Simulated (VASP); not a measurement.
# SrTiO3 (Pm-3m) in VASP: notebook, part 2 of 2

VASP 6.6.1. The steps go on from the part before.

## Step 5: Relaxation of cell and atoms, r2SCAN, target pressure 2.3 GPa, at which the enthalpy is minimised

This run uses another cell than the first one, of 11.91 Å³/atom.

The input, POSCAR:

```
SrTiO3
1.0
    3.9052800000      0.0000000000      0.0000000000
    0.0000000000      3.9052800000      0.0000000000
    0.0000000000      0.0000000000      3.9052800000
Sr Ti O
1 1 3
Direct
    0.5000000000      0.5000000000      0.5000000000
    0.0000000000      0.0000000000      0.0000000000
    0.5000000000      0.0000000000      0.0000000000
    0.0000000000      0.5000000000      0.0000000000
    0.0000000000      0.0000000000      0.5000000000
```

The input, INCAR.step1:

```
SYSTEM = SrTiO3
  PREC = Accurate
  ENCUT = 600
  ISMEAR = 0
  SIGMA = 0.1
  LREAL = .FALSE.
  LASPH = .TRUE.
  NELM = 80
  GGA = PE
  ALGO = Normal
  EDIFF = 1E-4
  LWAVE = .TRUE.
  LCHARG = .FALSE.
```

The input, INCAR.step2:

```
SYSTEM = SrTiO3
  PREC = Accurate
  ENCUT = 600
  EDIFF = 1E-6
  ISMEAR = 0
  SIGMA = 0.1
  LREAL = .FALSE.
  LASPH = .TRUE.
  NELM = 80
  ALGO = Normal
  ISIF = 3
  LWAVE = .FALSE.
  LCHARG = .FALSE.
  METAGGA = R2SCAN
  LMIXTAU = .TRUE.
  IBRION = 2
  NSW = 80
  EDIFFG = -0.05
  PSTRESS = 23.0
  ISTART = 1
```

The input, KPOINTS:

```
regular mesh
0
G
  6 6 6
  0 0 0
```

Potentials or basis: VASP PAW PBE potentials, release 64 (Sr_sv, Ti_sv, O).

On the command line:

```
> cat potpaw_PBE.64/Sr_sv/POTCAR potpaw_PBE.64/Ti_sv/POTCAR potpaw_PBE.64/O/POTCAR > POTCAR
> cp INCAR.step1 INCAR
> mpirun -np 1 vasp_std > vasp.out
> cp INCAR.step2 INCAR
> mpirun -np 1 vasp_std > vasp.out
```

OUTCAR:

```text
SYSTEM = SrTiO3
   PREC = Accurate
   ENCUT = 600
   EDIFF = 1E-6
   ISMEAR = 0
   LREAL = .FALSE.
   LASPH = .TRUE.
   NELM = 80
   ISIF = 3
   METAGGA = R2SCAN
   IBRION = 2
   NSW = 80
   EDIFFG = -0.05
   PSTRESS = 23.0
   ISTART = 1

 ion  position               nearest neighbor table
   1  0.500  0.500  0.500-   3 2.76   4 2.76   5 2.76   3 2.76   4 2.76   3 2.76   5 2.76   3 2.76
                             4 2.76   5 2.76   4 2.76   5 2.76   2 3.38   2 3.38   2 3.38   2 3.38
   2  0.000  0.000  0.000-   3 1.95   4 1.95   5 1.95   5 1.95   4 1.95   3 1.95   1 3.38   1 3.38
                             1 3.38   1 3.38   1 3.38   1 3.38   1 3.38   1 3.38
   3  0.500  0.000  0.000-   2 1.95   2 1.95   1 2.76   1 2.76   1 2.76   1 2.76
   4  0.000  0.500  0.000-   2 1.95   2 1.95   1 2.76   1 2.76   1 2.76   1 2.76
   5  0.000  0.000  0.500-   2 1.95   2 1.95   1 2.76   1 2.76   1 2.76   1 2.76

  LATTYP: Found a simple cubic cell.
 ALAT       =     3.9052800000

  Lattice vectors:

 A1 = (   3.9052800000,   0.0000000000,   0.0000000000)
 A2 = (   0.0000000000,   3.9052800000,   0.0000000000)
 A3 = (   0.0000000000,   0.0000000000,   3.9052800000)

Analysis of symmetry for initial positions (statically):
=====================================================================
 Subroutine PRICEL returns:
 Original cell was already a primitive cell.

[... 162 lines left out ...]
--------------------------------------- Ionic step        1  -------------------------------------------

 number of electron      39.9999979 magnetization

 Free energy of the ion-electron system (eV)
  ---------------------------------------------------
  ext. energy  EPLUGINS =         0.00000000
  ---------------------------------------------------
  free energy    TOTEN  =       -63.33684518 eV

  energy without entropy =      -63.33684518  energy(sigma->0) =      -63.33684518

------------------------ aborting loop because EDIFF is reached ----------------------------------------

  FORCE on cell =-STRESS in cart. coord.  units (eV):
  Direction    XX          YY          ZZ          XY          YZ          ZX
  --------------------------------------------------------------------------------------
  -------------------------------------------------------------------------------------
  Total        0.3789279      0.3789279      0.3789279      0.0000000      0.0000000     -0.0000000
  in kB       10.1932019     10.1932019     10.1932019      0.0000000      0.0000000     -0.0000000
  external PRESSURE =     -12.8067981 kB  Pullay stress =      23.0000000 kB
[... 69 lines left out ...]
--------------------------------------- Ionic step        3  -------------------------------------------

 number of electron      39.9999981 magnetization

 Free energy of the ion-electron system (eV)
  ---------------------------------------------------
  ext. energy  EPLUGINS =         0.00000000
  ---------------------------------------------------
  free energy    TOTEN  =       -63.33278833 eV

  energy without entropy =      -63.33278833  energy(sigma->0) =      -63.33278833

 E-fermi :   4.3757     XC(G=0): -11.9702

 val. band max:        3.8995816882   @ k =   0.5000   0.5000   0.5000
 cond. band min:       6.1906419079   @ k =   0.0000   0.0000   0.0000
 fundamental gap:      2.2910602197
 Fermi energy:         4.3757208039

 k-point     1 :       0.0000    0.0000    0.0000
  band No.  band energies     occupation
      1     -54.7437      2.00000
      2     -29.9489      2.00000
      3     -29.9458      2.00000
      4     -29.9458      2.00000
      5     -29.9458      2.00000
      6     -14.5417      2.00000
[... 565 lines left out ...]
  energy  without entropy=      -63.3327883290  energy(sigma->0) =      -63.33278833

  enthalpy is  TOTEN    =       -62.4834164680 eV   P V=        0.8493718610

 reached required accuracy - stopping structural energy minimisation
```

It took 2.5 min on 1 thread of Intel Xeon Platinum 8488C (Sapphire Rapids), shared host; peak memory 0.21 GiB.

Results:

| Item | Value |
| --- | --- |
| Free energy | -63.3328 eV |
| Relaxed volume | 11.83 Å³/atom |
| Relaxed cell | a = 3.897 Å, b = 3.897 Å, c = 3.897 Å, α = 90.00°, β = 90.00°, γ = 90.00° |
| Space group after relaxing (to 0.1 Å) | Pm-3m (No. 221) |
| Energy change on relaxing (the run minimises the enthalpy) | +0.8 meV/atom |
| Ionic steps | 3 |
| Pressure after relaxing | 2.3 GPa |
| Band gap on the k mesh | 2.29 eV (least direct gap 2.67 eV) |

The path:
```tsv
step	energy change (eV)	largest force (eV/Å)	pressure (GPa)	volume (Å³)
1	0.0000	0.0000	1.02	59.56
2	0.0121	0.0000	3.76	58.74
3	0.0041	0.0000	2.31	59.17
```

Final structure:
```
Sr Ti O
1.0
     3.89667    0.00000    0.00000
     0.00000    3.89667    0.00000
     0.00000    0.00000    3.89667
Sr Ti O
1 1 3
Cartesian
  1.9483 1.9483 1.9483
  0.0000 0.0000 0.0000
  1.9483 0.0000 0.0000
  0.0000 1.9483 0.0000
  0.0000 0.0000 1.9483
```

Caveat: the cell is relaxed towards a set pressure, so the run minimises the enthalpy, not the energy; the PAW data sets were made with another functional, which shifts forces and pressure a little. A k mesh can miss the band edges.

## Step 6: Relaxation of cell and atoms, r2SCAN, target pressure 2.3 GPa, at which the enthalpy is minimised

Changes to POSCAR since step 5:

```diff
@@ -2,5 +2,5 @@
 1.0
-    3.9052800000      0.0000000000      0.0000000000
-    0.0000000000      3.9052800000      0.0000000000
-    0.0000000000      0.0000000000      3.9052800000
+    3.8920534694      0.0000000000      0.0000000000
+    0.0000000000      3.8920534694      0.0000000000
+    0.0000000000      0.0000000000      3.8920534694
 Sr Ti O
```

The input, INCAR.step1:

```
SYSTEM = SrTiO3
ALGO = Normal ; EDIFF = 1E-4
ENCUT = 600 ; GGA = PE
ISMEAR = 0 ; LASPH = .TRUE.
LCHARG = .FALSE. ; LREAL = .FALSE.
LWAVE = .TRUE. ; NELM = 60
PREC = Accurate ; SIGMA = 0.01
```

The input, INCAR.step2:

```
SYSTEM = SrTiO3
ALGO = Normal ; EDIFF = 1E-7
EDIFFG = -0.002 ; ENCUT = 600
IBRION = 2 ; ISIF = 3
ISMEAR = 0 ; ISTART = 1
LASPH = .TRUE. ; LCHARG = .FALSE.
LMIXTAU = .TRUE. ; LREAL = .FALSE.
LWAVE = .FALSE. ; METAGGA = R2SCAN
NELM = 60 ; NSW = 80
PREC = Accurate ; PSTRESS = 23.0
SIGMA = 0.01
```

The input, KPOINTS:

```
k-points
0
G
  8 8 8
  0 0 0
```

Potentials or basis: VASP PAW PBE potentials, release 64 (Sr_sv, Ti_sv, O).

On the command line:

```
> cat potpaw_PBE.64/Sr_sv/POTCAR potpaw_PBE.64/Ti_sv/POTCAR potpaw_PBE.64/O/POTCAR > POTCAR
> cp INCAR.step1 INCAR
> mpirun -np 1 vasp_std > vasp.out
> cp INCAR.step2 INCAR
> mpirun -np 1 vasp_std > vasp.out
```

OUTCAR:

```text
SYSTEM = SrTiO3
   EDIFF = 1E-7
   EDIFFG = -0.002
   ENCUT = 600
   IBRION = 2
   ISIF = 3
   ISMEAR = 0
   ISTART = 1
   LASPH = .TRUE.
   LREAL = .FALSE.
   METAGGA = R2SCAN
   NELM = 60
   NSW = 80
   PREC = Accurate
   PSTRESS = 23.0

 ion  position               nearest neighbor table
   1  0.500  0.500  0.500-   3 2.75   4 2.75   5 2.75   3 2.75   4 2.75   3 2.75   5 2.75   3 2.75
                             4 2.75   5 2.75   4 2.75   5 2.75   2 3.37   2 3.37   2 3.37   2 3.37
   2  0.000  0.000  0.000-   3 1.95   4 1.95   5 1.95   5 1.95   4 1.95   3 1.95   1 3.37   1 3.37
                             1 3.37   1 3.37   1 3.37   1 3.37   1 3.37   1 3.37
   3  0.500  0.000  0.000-   2 1.95   2 1.95   1 2.75   1 2.75   1 2.75   1 2.75
   4  0.000  0.500  0.000-   2 1.95   2 1.95   1 2.75   1 2.75   1 2.75   1 2.75
   5  0.000  0.000  0.500-   2 1.95   2 1.95   1 2.75   1 2.75   1 2.75   1 2.75

  LATTYP: Found a simple cubic cell.
 ALAT       =     3.8920534694

  Lattice vectors:

 A1 = (   3.8920534694,   0.0000000000,   0.0000000000)
 A2 = (   0.0000000000,   3.8920534694,   0.0000000000)
 A3 = (   0.0000000000,   0.0000000000,   3.8920534694)

Analysis of symmetry for initial positions (statically):
=====================================================================
 Subroutine PRICEL returns:
 Original cell was already a primitive cell.

 Routine SETGRP: Setting up the symmetry group for a
 simple cubic supercell.

 Subroutine GETGRP returns: Found 48 space group operations
 (whereof 48 operations were pure point group operations)
 out of a pool of 48 trial point group operations.

The static configuration has the point symmetry O_h .

Analysis of symmetry for dynamics (positions and initial velocities):
=====================================================================
 Subroutine PRICEL returns:
 Original cell was already a primitive cell.

 Routine SETGRP: Setting up the symmetry group for a
 simple cubic supercell.

[... 135 lines left out ...]
   METAGGA = R2SCAN    functional components
   LHFCALC =     F    Hartree Fock is set to
   AEXX    =    0.0000 exact exchange contribution
   IVDW    =     0    specifies the selected vdW correction
   LEPSILON=     F    determine dielectric tensor
   LRPA    =     F    only Hartree local field effects (RPA)
 conjugate gradient relaxation of ions
 non-spin polarized calculation
 Gauss-broadening in eV      SIGMA  =   0.01
  energy-cutoff  :      600.00
  volume of cell :       58.96
 maximum number of plane-waves:      1996
 NGX is ok and might be reduce to    32

--------------------------------------- Ionic step        1  -------------------------------------------

 number of electron      39.9999983 magnetization

 Free energy of the ion-electron system (eV)
  ---------------------------------------------------
  ext. energy  EPLUGINS =         0.00000000
  ---------------------------------------------------
  free energy    TOTEN  =       -63.32827566 eV

  energy without entropy =      -63.32827566  energy(sigma->0) =      -63.32827566

------------------------ aborting loop because EDIFF is reached ----------------------------------------

  FORCE on cell =-STRESS in cart. coord.  units (eV):
  Direction    XX          YY          ZZ          XY          YZ          ZX
  --------------------------------------------------------------------------------------
  -------------------------------------------------------------------------------------
  Total        1.1139272      1.1139272      1.1139272      0.0000000     -0.0000000     -0.0000000
  in kB       30.2712953     30.2712953     30.2712953      0.0000000     -0.0000000     -0.0000000
  external PRESSURE =       7.2712953 kB  Pullay stress =      23.0000000 kB
[... 69 lines left out ...]
--------------------------------------- Ionic step        3  -------------------------------------------

 number of electron      39.9999981 magnetization

 Free energy of the ion-electron system (eV)
  ---------------------------------------------------
  ext. energy  EPLUGINS =         0.00000000
  ---------------------------------------------------
  free energy    TOTEN  =       -63.33181683 eV

  energy without entropy =      -63.33181683  energy(sigma->0) =      -63.33181683

 E-fermi :   3.9460     XC(G=0): -11.9700

 val. band max:        3.8991585088   @ k =   0.5000   0.5000   0.5000
 cond. band min:       6.1911182319   @ k =   0.0000   0.0000   0.0000
 fundamental gap:      2.2919597231
 Fermi energy:         3.9460041517

 k-point     1 :       0.0000    0.0000    0.0000
  band No.  band energies     occupation
      1     -54.7429      2.00000
      2     -29.9495      2.00000
      3     -29.9450      2.00000
      4     -29.9450      2.00000
      5     -29.9450      2.00000
      6     -14.5423      2.00000
[... 637 lines left out ...]
     23       8.5156      0.00000
     24      10.0908      0.00000

 [... further k-points ...]

------------------------ aborting loop because EDIFF is reached ----------------------------------------

  FORCE on cell =-STRESS in cart. coord.  units (eV):
  Direction    XX          YY          ZZ          XY          YZ          ZX
  --------------------------------------------------------------------------------------
  -------------------------------------------------------------------------------------
  Total        0.8528470      0.8528470      0.8528470      0.0000000      0.0000000      0.0000000
  in kB       23.0928467     23.0928467     23.0928467      0.0000000      0.0000000      0.0000000
  external PRESSURE =       0.0928467 kB  Pullay stress =      23.0000000 kB
[... 24 lines left out ...]
  energy  without entropy=      -63.3318168301  energy(sigma->0) =      -63.33181683

  enthalpy is  TOTEN    =       -62.4823987515 eV   P V=        0.8494180786

 reached required accuracy - stopping structural energy minimisation
```

OUTCAR.step1:

```text
SYSTEM = SrTiO3
   EDIFF = 1E-4
   ENCUT = 600
   GGA = PE
   ISMEAR = 0
[... 883 lines left out ...]
      0.00000      0.00000      0.00000         0.000000      0.000000      0.000000
      1.94603      0.00000      0.00000         0.000000      0.000000      0.000000
      0.00000      1.94603      0.00000         0.000000      0.000000      0.000000
      0.00000      0.00000      1.94603         0.000000      0.000000      0.000000
 -----------------------------------------------------------------------------------
    total drift:                                0.000000      0.000000     -0.000000

  FREE ENERGIE OF THE ION-ELECTRON SYSTEM (eV)
  ---------------------------------------------------
  free  energy   TOTEN  =       -40.0607120178 eV

  energy  without entropy=      -40.0607120178  energy(sigma->0) =      -40.06071202
```

It took 4.1 min on 1 thread of Intel Xeon Platinum 8488C (Sapphire Rapids), shared host; peak memory 0.24 GiB.

Results:

```
Free energy                                                : -63.3318 eV
Relaxed volume                                             : 11.83 Å³/atom
Relaxed cell                                               : a = 3.897 Å, b = 3.897 Å, c = 3.897 Å, α = 90.00°, β = 90.00°, γ = 90.00°
Space group after relaxing (to 0.1 Å)                      : Pm-3m (No. 221)
Energy change on relaxing (the run minimises the enthalpy) : -0.7 meV/atom
Ionic steps                                                : 3
Pressure after relaxing                                    : 2.3 GPa
Band gap on the k mesh                                     : 2.29 eV (least direct gap 2.67 eV)
```

The path:
| step | energy change (eV) | largest force (eV/Å) | pressure (GPa) | volume (Å³) |
| --- | --- | --- | --- | --- |
| 1 | 0.0000 | 0.0000 | 3.03 | 58.96 |
| 2 | -0.0064 | 0.0000 | 1.50 | 59.41 |
| 3 | -0.0035 | 0.0000 | 2.31 | 59.17 |

Final structure:
```xyz
5
Lattice="3.8967 0.0000 0.0000 0.0000 3.8967 0.0000 0.0000 0.0000 3.8967" Properties=species:S:1:pos:R:3 pbc="T T T"
Sr    1.9484    1.9484    1.9484
Ti    0.0000    0.0000    0.0000
O     1.9484    0.0000    0.0000
O     0.0000    1.9484    0.0000
O     0.0000    0.0000    1.9484
```

Levels at points of the mesh, in eV from the valence-band top:
| k point | band 17 | band 18 | band 19 | band 20 | band 21 | band 22 | band 23 | band 24 |
| --- | --- | --- | --- | --- | --- | --- | --- | --- |
| (0.00, 0.00, 0.00) | -1.22 | -0.38 | -0.38 | -0.38 | 2.29 | 2.29 | 2.29 | 4.65 |
| (0.50, 0.00, 0.00) | -2.38 | -2.02 | -0.77 | -0.77 | 2.46 | 4.22 | 4.22 | 4.66 |
| (0.50, 0.50, 0.00) | -1.79 | -1.61 | -1.61 | -0.09 | 4.23 | 4.23 | 4.71 | 5.71 |
| (0.50, 0.50, 0.50) | -3.81 | 0.00 | 0.00 | 0.00 | 4.93 | 4.93 | 4.93 | 7.66 |

Caveat: the cell is relaxed towards a set pressure, so the run minimises the enthalpy, not the energy; the PAW data sets were made with another functional, which shifts forces and pressure a little. A k mesh can miss the band edges.

## Step 7: Summary

| task | cell | k mesh | cutoff (eV) | smearing | gap on the mesh (eV) | pressure (GPa) |
| --- | --- | --- | --- | --- | --- | --- |
| single point | a = 3.892 Å, 5 atoms | 6 × 6 × 6 | 520 | gaussian 0.1 eV | 2.30 | 3.2 |
| single point | a = 3.892 Å, 5 atoms | 8 × 8 × 8 | 520 | gaussian 0.01 eV | 2.30 | 3.2 |
| single point | a = 3.892 Å, 5 atoms | 8 × 8 × 8 | 520 | gaussian 0.02 eV | 2.30 | 3.3 |
| relaxation of cell and atoms | relaxed to 2.3 GPa from a = 3.905 Å, 5 atoms | 6 × 6 × 6 | 600 | gaussian 0.1 eV | 2.29 | 2.3 |
| relaxation of cell and atoms | relaxed to 2.3 GPa from a = 3.892 Å, 5 atoms | 8 × 8 × 8 | 600 | gaussian 0.01 eV | 2.29 | 2.3 |

Alike in all rows: level r2SCAN; potentials or basis VASP PAW PBE potentials, release 64 (Sr_sv, Ti_sv, O); no spin polarisation.

Caveats: the PAW data sets were made with another functional, which shifts forces and pressure a little; the cell stands under pressure (at least some runs); the cell is relaxed towards a set pressure, so the run minimises the enthalpy, not the energy (at least some runs).

Total energies depend on the potentials used, so only differences within one code and one set of settings carry meaning.
